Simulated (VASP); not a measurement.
Here is a VASP 6.6.1 calculation.

The input INCAR:

```
ALGO = Normal ; EDIFF = 1E-8
ENCUT = 600 ; GGA = PS
IBRION = 6 ; ISIF = 3
ISMEAR = 0 ; LASPH = T
LCHARG = F ; LREAL = F
LWAVE = F ; NELM = 80
NFREE = 2 ; NSW = 1
POTIM = 0.015 ; PREC = Accurate
SIGMA = 0.01
```

Contents of KPOINTS:

```
k-points
0
Gamma
  8 8 8
```

Contents of POSCAR:

```
GaAs
1.0
    0.0000000000      2.6893402374      2.6893402374
    2.6893402374      0.0000000000      2.6893402374
    2.6893402374      2.6893402374      0.0000000000
Ga As
1 1
Direct
    0.0000000000      0.0000000000      0.0000000000
    0.7500000000      0.7500000000      0.7500000000
```

Potentials or basis: VASP PAW PBE potentials, release 64 (Ga_d, As).

Launch:

```sh
$ cat potpaw_PBE.64/Ga_d/POTCAR potpaw_PBE.64/As/POTCAR > POTCAR
$ mpirun -np 1 vasp_std > vasp.out
```

Q: Predict the elastic constants C11, C12, C44.

A: 172, 114, 62 GPa.

Q: What does it give for the Voigt bulk modulus?

A: 134 GPa.

Q: Estimate the highest phonon frequency at Γ, LO-TO splitting left out.

A: 316 cm⁻¹.

Clamped-ion elastic tensor (GPa):
```
172 114 114   0   0   0
114 172 114   0   0   0
114 114 172   0   0   0
  0   0   0 124   0   0
  0   0   0   0 124   0
  0   0   0   0   0 124
```

On the elastic constants: the cell is under a pressure of 15.3 GPa, the mean of the first three numbers on the first "in kB" line of OUTCAR. By convention, VASP's IBRION = 6 tables give the curvature of the energy in logarithmic strain, while the moduli and stability follow from the slopes of stress against strain. In a stressed cell the two differ by the pressure in the nine constants of the upper-left block (C11, C12, …, C33). So 15.3 GPa was added to those nine, and the others, such as C44, are unchanged. That makes C11 172 GPa in place of 157, and the Voigt bulk modulus 134 GPa in place of 118.

Caveat: the cell is under stress, which shifts elastic constants; the PAW data sets were made with another functional, which shifts forces and pressure a little.

Timing: the PBEsol elastic-constant run behind this (2 atoms in its input) took 10 min on one MPI rank of Intel Xeon Platinum 8488C (Sapphire Rapids). The host was shared with other jobs, which can slow a run.
